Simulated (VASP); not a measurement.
# BaZrO3 (Pm-3m) in VASP: notebook

The runs below take BaZrO3 through single point, with PBE.

Program: VASP 6.6.1. These are calculated values, not measurements. Logs are shortened: lines on timing, memory, paths and dates and some standing lists are left out, and cuts for length are marked.

### Step 1. The cell of the first run

Symmetry: Pm-3m, No. 221, cubic system. The conventional cell has a = 4.227 Å, b = 4.227 Å, c = 4.227 Å, α = 90.00°, β = 90.00°, γ = 90.00°. Within 3.9 Å of Ba (site symmetry m-3m) lie 12 O at 2.99 Å and 8 Zr at 3.66 Å. Within 2.8 Å of O (site symmetry 4/mmm) lie 2 Zr at 2.11 Å. Within 2.8 Å of Zr (site symmetry m-3m) lie 6 O at 2.11 Å.

### Step 2. Single point, PBE

File INCAR:

```
SYSTEM = BaZrO3
PREC     = Accurate       ! precision mode
ENCUT    = 600            ! plane-wave cutoff, eV
EDIFF    = 1E-6           ! SCF threshold, eV
ISMEAR   = 0              ! smearing method
SIGMA    = 0.02           ! smearing width, eV
LREAL    = .False.        ! projectors in reciprocal space
LASPH    = .True.         ! aspherical terms in the spheres
NELM     = 120            ! most SCF steps
ALGO     = Normal         ! electronic algorithm
ISIF     = 2              ! what is computed and relaxed
LWAVE    = .False.        ! write WAVECAR
LCHARG   = .False.        ! write CHGCAR
GGA      = PE             ! functional
NBANDS   = 28             ! bands
GGA_COMPAT= .False.
```

File KPOINTS:

```
regular mesh
0
Gamma
  6 6 6
  0 0 0
```

File POSCAR:

```
BaZrO3
1.0
    4.2272125058      0.0000000000      0.0000000000
    0.0000000000      4.2272125058      0.0000000000
    0.0000000000      0.0000000000      4.2272125058
Ba O Zr
1 3 1
Direct
    0.0000000000      0.0000000000      0.0000000000
    0.5000000000      0.5000000000      0.0000000000
    0.0000000000      0.5000000000      0.5000000000
    0.5000000000      0.0000000000      0.5000000000
    0.5000000000      0.5000000000      0.5000000000
```

Potentials or basis: VASP PAW PBE potentials, release 64 (Ba_sv, O, Zr_sv).

The run is started by

```console
> cat potpaw_PBE.64/Ba_sv/POTCAR potpaw_PBE.64/O/POTCAR potpaw_PBE.64/Zr_sv/POTCAR > POTCAR
> mpirun -np 1 vasp_std > vasp.out
```

OUTCAR:

```text
SYSTEM = BaZrO3
   PREC = Accurate
   ENCUT = 600
   EDIFF = 1E-6
   ISMEAR = 0
   LREAL = .False.
   LASPH = .True.
   NELM = 120
   ISIF = 2
   GGA = PE

 ion  position               nearest neighbor table
   1  0.000  0.000  0.000-   2 2.99   3 2.99   4 2.99   3 2.99   4 2.99   2 2.99   3 2.99   3 2.99
                             2 2.99   4 2.99   4 2.99   2 2.99   5 3.66   5 3.66   5 3.66   5 3.66
   2  0.500  0.500  0.000-   5 2.11   5 2.11   1 2.99   1 2.99   1 2.99   1 2.99
   3  0.000  0.500  0.500-   5 2.11   5 2.11   1 2.99   1 2.99   1 2.99   1 2.99
   4  0.500  0.000  0.500-   5 2.11   5 2.11   1 2.99   1 2.99   1 2.99   1 2.99
   5  0.500  0.500  0.500-   2 2.11   3 2.11   4 2.11   2 2.11   4 2.11   3 2.11   1 3.66   1 3.66
                             1 3.66   1 3.66   1 3.66   1 3.66   1 3.66   1 3.66

  LATTYP: Found a simple cubic cell.
 ALAT       =     4.2272125058

  Lattice vectors:

 A1 = (   4.2272125058,   0.0000000000,   0.0000000000)
 A2 = (   0.0000000000,   4.2272125058,   0.0000000000)
 A3 = (   0.0000000000,   0.0000000000,   4.2272125058)

Analysis of symmetry for initial positions (statically):
=====================================================================
 Subroutine PRICEL returns:
 Original cell was already a primitive cell.

 Routine SETGRP: Setting up the symmetry group for a
 simple cubic supercell.

 Subroutine GETGRP returns: Found 48 space group operations
 (whereof 48 operations were pure point group operations)
 out of a pool of 48 trial point group operations.

The static configuration has the point symmetry O_h .

Analysis of symmetry for dynamics (positions and initial velocities):
=====================================================================
 Subroutine PRICEL returns:
 Original cell was already a primitive cell.

 Routine SETGRP: Setting up the symmetry group for a
 simple cubic supercell.

 Subroutine GETGRP returns: Found 48 space group operations
 (whereof 48 operations were pure point group operations)
 out of a pool of 48 trial point group operations.

The dynamic configuration has the point symmetry O_h .

 Subroutine INISYM returns: Found 48 space group operations
 (whereof 48 operations are pure point group operations),
 and found     1 'primitive' translations

----------------------------------------------------------------------------------------

                                     Primitive cell

  volume of cell :      75.5374

  direct lattice vectors                    reciprocal lattice vectors
     4.227212506  0.000000000  0.000000000     0.236562510  0.000000000  0.000000000
     0.000000000  4.227212506  0.000000000     0.000000000  0.236562510  0.000000000
     0.000000000  0.000000000  4.227212506     0.000000000  0.000000000  0.236562510

  length of vectors
     4.227212506  4.227212506  4.227212506     0.236562510  0.236562510  0.236562510

  position of ions in fractional coordinates (direct lattice)
     0.000000000  0.000000000  0.000000000
     0.500000000  0.500000000  0.000000000
     0.000000000  0.500000000  0.500000000
     0.500000000  0.000000000  0.500000000
     0.500000000  0.500000000  0.500000000

  ion indices of the primitive-cell ions
   primitive index   ion index
                 1           1
                 2           2
                 3           3
                 4           4
                 5           5

----------------------------------------------------------------------------------------

 KPOINTS: regular mesh

Automatic generation of k-mesh.
 Grid dimensions read from file:
 generate k-points for:    6    6    6

 Generating k-lattice:

  Cartesian coordinates                     Fractional coordinates (reciprocal lattice)
     0.039427085  0.000000000  0.000000000     0.166666667  0.000000000  0.000000000
     0.000000000  0.039427085  0.000000000     0.000000000  0.166666667  0.000000000
     0.000000000  0.000000000  0.039427085     0.000000000  0.000000000  0.166666667

  Length of vectors
     0.039427085  0.039427085  0.039427085

  Shift w.r.t. Gamma in fractional coordinates (k-lattice)
     0.000000000  0.000000000  0.000000000

 Subroutine IBZKPT returns following result:
 ===========================================

 Found     20 irreducible k-points:

 Following reciprocal coordinates:
            Coordinates               Weight
  0.000000  0.000000  0.000000      1.000000
  0.166667  0.000000  0.000000      6.000000
  0.333333  0.000000  0.000000      6.000000
  0.500000  0.000000  0.000000      3.000000
  0.166667  0.166667  0.000000     12.000000
  0.333333  0.166667  0.000000     24.000000
[... 12 lines left out ...]
  0.500000  0.500000  0.333333      6.000000
  0.500000  0.500000  0.500000      1.000000
   k-points           NKPTS =     20   k-points in BZ     NKDIM =     20   number of bands    NBANDS=     28
   number of dos      NEDOS =    301   number of ions     NIONS =      5
   total plane-waves  NPLWV =  46656
   dimension x,y,z NGX =    36 NGY =   36 NGZ =   36
   dimension x,y,z NGXF=    72 NGYF=   72 NGZF=   72
   ions per type =               1   3   1
   NGX,Y,Z   is equivalent  to a cutoff of  14.16, 14.16, 14.16 a.u.
   NGXF,Y,Z  is equivalent  to a cutoff of  28.32, 28.32, 28.32 a.u.
 SYSTEM =  BaZrO3
   PREC   = accura    normal or accurate (medium, high low for compatibility)
   ISTART =      0    job   : 0-new  1-cont  2-samecut
   ICHARG =      2    charge: 1-file 2-atom 10-const
   ISPIN  =      1    spin polarized calculation?
   LNONCOLLINEAR =      F non collinear calculations
   LSORBIT =      F    spin-orbit coupling
   LASPH  =      T    aspherical Exc in radial PAW
   ENCUT  =  600.0 eV  44.10 Ry    6.64 a.u.   8.44  8.44  8.44*2*pi/ulx,y,z
   NELM   =    120;   NELMIN=  2; NELMDL= -5     # of ELM steps
   EDIFF  = 0.1E-05   stopping-criterion for ELM
   LREAL  =      F    real-space projection
   EDIFFG = 0.1E-04   stopping-criterion for IOM
   NSW    =      0    number of steps for IOM
   IBRION =     -1    ionic relax: 0-MD 1-quasi-New 2-CG
   NFREE  =      0    steps in history (QN), initial steepest desc. (CG)
   ISIF   =      2    stress and relaxation
   ISYM   =      2    0-nonsym 1-usesym 2-fastsym
   POTIM  = 0.5000    time-step for ionic-motion
   TEBEG  =    0.0;   TEEND  =   0.0 temperature during run
   PSTRESS=    0.0 pullay stress
   NELECT =      40.0000    total number of electrons
   NUPDOWN=      -1.0000    fix difference up-down
   EMIN   =  10.00;   EMAX   =-10.00  energy-range for DOS
   EFERMI =   0.00;   METHOD = LEGACY
   ISMEAR =     0;   SIGMA  =   0.02  broadening in eV -4-tet -1-fermi 0-gaus
   EFERMI_NEDOS =   21; number of points for ismear=-14 and -15
   IALGO  =     38    algorithm
   IMIX   =      4    mixing-type and parameters
     AMIX     =   0.40;   BMIX     =  1.00
     AMIX_MAG =   1.60;   BMIX_MAG =  1.00
  volume/ion in A,a.u.               =      15.11       101.95
  Fermi-wavevector in a.u.,A,eV,Ry     =   1.324466  2.502877 23.867471  1.754210
  Thomas-Fermi vector in A             =   2.453998
   LORBIT       =      0    0 simple, 1 ext, 2 COOP (PROOUT), +10 PAW based schemes
   GGA     = PE    functional components
   LHFCALC =     F    Hartree Fock is set to
   AEXX    =    0.0000 exact exchange contribution
   IVDW    =     0    specifies the selected vdW correction
   LEPSILON=     F    determine dielectric tensor
   LRPA    =     F    only Hartree local field effects (RPA)
 non-spin polarized calculation
 Gauss-broadening in eV      SIGMA  =   0.02
  energy-cutoff  :      600.00
  volume of cell :       75.54
 maximum number of plane-waves:      2560
 NGX is ok and might be reduce to    36
   NGX = 17   NGY = 17   NGZ = 17

 number of electron      40.0000022 magnetization

 Free energy of the ion-electron system (eV)
  ---------------------------------------------------
  ext. energy  EPLUGINS =         0.00000000
  ---------------------------------------------------
  free energy    TOTEN  =       -41.73101563 eV

  energy without entropy =      -41.73101563  energy(sigma->0) =      -41.73101563

 E-fermi :   3.7982     XC(G=0): -10.6424

 val. band max:        3.6073431972   @ k =   0.5000   0.5000   0.5000
 cond. band min:       6.7405379216   @ k =   0.0000   0.0000   0.0000
 fundamental gap:      3.1331947244
 Fermi energy:         3.7981973011

 k-point     1 :       0.0000    0.0000    0.0000
  band No.  band energies     occupation
      1     -43.5717      2.00000
      2     -21.7869      2.00000
      3     -21.6991      2.00000
      4     -21.6991      2.00000
      5     -21.6991      2.00000
      6     -12.7192      2.00000
[... 20 lines left out ...]
     27      10.7869      0.00000
     28      10.7869      0.00000

 k-point     2 :       0.1667    0.0000    0.0000
  band No.  band energies     occupation
      1     -43.5710      2.00000
      2     -21.8704      2.00000
      3     -21.6976      2.00000
      4     -21.6976      2.00000
      5     -21.6585      2.00000
      6     -12.7189      2.00000
[... 20 lines left out ...]
     27      10.7874      0.00000
     28      11.6178      0.00000

 k-point     3 :       0.3333    0.0000    0.0000
  band No.  band energies     occupation
      1     -43.5696      2.00000
      2     -21.9937      2.00000
      3     -21.6946      2.00000
      4     -21.6946      2.00000
      5     -21.6170      2.00000
      6     -12.8078      2.00000
[... 20 lines left out ...]
     27      11.0938      0.00000
     28      11.1894      0.00000

 k-point     4 :       0.5000    0.0000    0.0000
  band No.  band energies     occupation
      1     -43.5688      2.00000
      2     -22.0490      2.00000
      3     -21.6931      2.00000
      4     -21.6931      2.00000
      5     -21.6006      2.00000
      6     -12.8605      2.00000
[... 454 lines left out ...]
     27      11.7146      0.00000
     28      12.3849      0.00000

 k-point    19 :       0.5000    0.5000    0.3333
  band No.  band energies     occupation
      1     -43.5639      2.00000
      2     -21.9070      2.00000
      3     -21.9070      2.00000
      4     -21.8526      2.00000
      5     -21.6810      2.00000
      6     -11.8369      2.00000
[... 20 lines left out ...]
     27      11.9691      0.00000
     28      12.7003      0.00000

 k-point    20 :       0.5000    0.5000    0.5000
  band No.  band energies     occupation
      1     -43.5632      2.00000
      2     -21.9050      2.00000
      3     -21.9050      2.00000
      4     -21.9050      2.00000
      5     -21.6729      2.00000
      6     -11.5784      2.00000
[... 20 lines left out ...]
     27      12.5844      0.00000
     28      12.5844      0.00000

------------------------ aborting loop because EDIFF is reached ----------------------------------------

  FORCE on cell =-STRESS in cart. coord.  units (eV):
  Direction    XX          YY          ZZ          XY          YZ          ZX
  --------------------------------------------------------------------------------------
  -------------------------------------------------------------------------------------
  Total        0.3711387      0.3711387      0.3711387     -0.0000000     -0.0000000      0.0000000
  in kB        7.8719911      7.8719911      7.8719911     -0.0000000     -0.0000000      0.0000000
  external PRESSURE =       7.8719911 kB  Pullay stress =       0.0000000 kB

 VOLUME and BASIS-vectors are now :
 -----------------------------------------------------------------------------
  energy-cutoff  :      600.00
  volume of cell :       75.54
      direct lattice vectors                 reciprocal lattice vectors
     4.227212506  0.000000000  0.000000000     0.236562510  0.000000000  0.000000000
     0.000000000  4.227212506  0.000000000     0.000000000  0.236562510  0.000000000
     0.000000000  0.000000000  4.227212506     0.000000000  0.000000000  0.236562510

 POSITION                                       TOTAL-FORCE (eV/Angst)
 -----------------------------------------------------------------------------------
      0.00000      0.00000      0.00000         0.000000      0.000000      0.000000
      2.11361      2.11361      0.00000         0.000000      0.000000      0.000000
      0.00000      2.11361      2.11361         0.000000      0.000000      0.000000
      2.11361      0.00000      2.11361         0.000000      0.000000      0.000000
      2.11361      2.11361      2.11361         0.000000      0.000000      0.000000
 -----------------------------------------------------------------------------------
    total drift:                                0.000000      0.000000      0.000000

  FREE ENERGIE OF THE ION-ELECTRON SYSTEM (eV)
  ---------------------------------------------------
  free  energy   TOTEN  =       -41.7310156270 eV

  energy  without entropy=      -41.7310156270  energy(sigma->0) =      -41.73101563
```

It took 40 s on 1 thread of Intel Xeon 8481C, shared host; peak memory 0.23 GiB.

Results:

```yaml
Free_energy: -41.7310 eV
Pressure: 0.8 GPa
Band_gap_on_the_k_mesh: 3.13 eV (least direct gap 3.38 eV)
```

Levels at points of the mesh, in eV from the valence-band top:
```tsv
k point	band 18	band 19	band 20	band 21	band 22	band 23
(0.00, 0.00, 0.00)	-0.25	-0.25	-0.25	3.13	3.13	3.13
(0.50, 0.00, 0.00)	-1.61	-0.49	-0.49	3.55	5.54	5.54
(0.50, 0.50, 0.00)	-0.93	-0.85	-0.07	5.52	5.52	6.31
(0.50, 0.50, 0.50)	0.00	0.00	0.00	5.88	5.88	5.88
```

Caveat: spin-orbit coupling is left out, which moves the levels of the heavy elements. A k mesh can miss the band edges.

### Step 3. Single point, PBE

File INCAR:

```
PREC = Accurate ; ENCUT = 600
EDIFF = 1E-6 ; ISMEAR = 0
SIGMA = 0.02 ; LREAL = False
LASPH = True ; NELM = 120
ALGO = Normal ; ISIF = 2
LWAVE = False ; LCHARG = False
GGA = PE ; NBANDS = 28
GGA_COMPAT = False
```

File KPOINTS:

```
regular mesh
0
Gamma
  6 6 6
```

POSCAR is that of step 2.

Potentials or basis: VASP PAW PBE potentials, release 64 (Ba_sv, O, Zr_sv).

The run is started by

```console
> cat potpaw_PBE.64/Ba_sv/POTCAR potpaw_PBE.64/O/POTCAR potpaw_PBE.64/Zr_sv/POTCAR > POTCAR
> mpirun -np 1 vasp_std > vasp.out
```

Wall time 31 s (1 thread of Intel Xeon (Emerald Rapids), shared host); peak memory 0.23 GiB.

It converged, with:

| Quantity | Value |
| --- | --- |
| Free energy | -41.7310 eV |
| Pressure | 0.8 GPa |
| Band gap on the k mesh | 3.13 eV (least direct gap 3.38 eV) |

Levels at points of the mesh, in eV from the valence-band top:
| k point | band 16 | band 17 | band 18 | band 19 | band 20 | band 21 | band 22 | band 23 | band 24 | band 25 |
| --- | --- | --- | --- | --- | --- | --- | --- | --- | --- | --- |
| (0.00, 0.00, 0.00) | -0.95 | -0.95 | -0.25 | -0.25 | -0.25 | 3.13 | 3.13 | 3.13 | 4.62 | 4.62 |
| (0.50, 0.00, 0.00) | -1.69 | -1.69 | -1.61 | -0.49 | -0.49 | 3.55 | 5.54 | 5.54 | 6.34 | 6.56 |
| (0.50, 0.50, 0.00) | -2.32 | -0.93 | -0.93 | -0.85 | -0.07 | 5.52 | 5.52 | 6.31 | 6.34 | 7.51 |
| (0.50, 0.50, 0.50) | -2.52 | -2.52 | 0.00 | 0.00 | 0.00 | 5.88 | 5.88 | 5.88 | 6.78 | 6.78 |

Caveat: spin-orbit coupling is left out, which moves the levels of the heavy elements. A k mesh can miss the band edges.

### Step 4. Single point, PBE

File INCAR:

```
PREC     = Accurate       # precision mode
ENCUT    = 600            # plane-wave cutoff, eV
EDIFF    = 1E-6           # SCF threshold, eV
ISMEAR   = 0              # smearing method
SIGMA    = 0.1            # smearing width, eV
LREAL    = False          # projectors in reciprocal space
LASPH    = True           # aspherical terms in the spheres
NELM     = 120            # most SCF steps
ALGO     = Normal         # electronic algorithm
ISIF     = 2              # what is computed and relaxed
LWAVE    = False          # write WAVECAR
LCHARG   = True           # write CHGCAR
GGA      = PE             # functional
LELF     = True           # ELF
LVHAR    = True         
NBANDS   = 28             # bands
GGA_COMPAT= False
```

File KPOINTS:

```
Automatic mesh
0
Gamma
  4 4 4
```

POSCAR is that of step 3.

The run is started by

```console
> cat potpaw_PBE.64/Ba_sv/POTCAR potpaw_PBE.64/O/POTCAR potpaw_PBE.64/Zr_sv/POTCAR > POTCAR
> mpirun -np 1 vasp_std > vasp.out
```

It took 40 s on 1 thread of Intel Xeon 8481C, shared host; peak memory 0.21 GiB.

The run converged. Its results:

* Free energy: -41.7212 eV
* Pressure: 0.8 GPa
* Band gap on the k mesh: 3.13 eV (least direct gap 3.38 eV)

Levels at points of the mesh, in eV from the valence-band top:
| k point | band 18 | band 19 | band 20 | band 21 | band 22 | band 23 |
| --- | --- | --- | --- | --- | --- | --- |
| (0.00, 0.00, 0.00) | -0.25 | -0.25 | -0.25 | 3.13 | 3.13 | 3.13 |
| (0.50, 0.00, 0.00) | -1.61 | -0.49 | -0.49 | 3.55 | 5.54 | 5.54 |
| (0.50, 0.50, 0.00) | -0.93 | -0.85 | -0.07 | 5.51 | 5.51 | 6.30 |
| (0.50, 0.50, 0.50) | 0.00 | 0.00 | 0.00 | 5.88 | 5.88 | 5.88 |

Caveat: spin-orbit coupling is left out, which moves the levels of the heavy elements. A k mesh can miss the band edges.
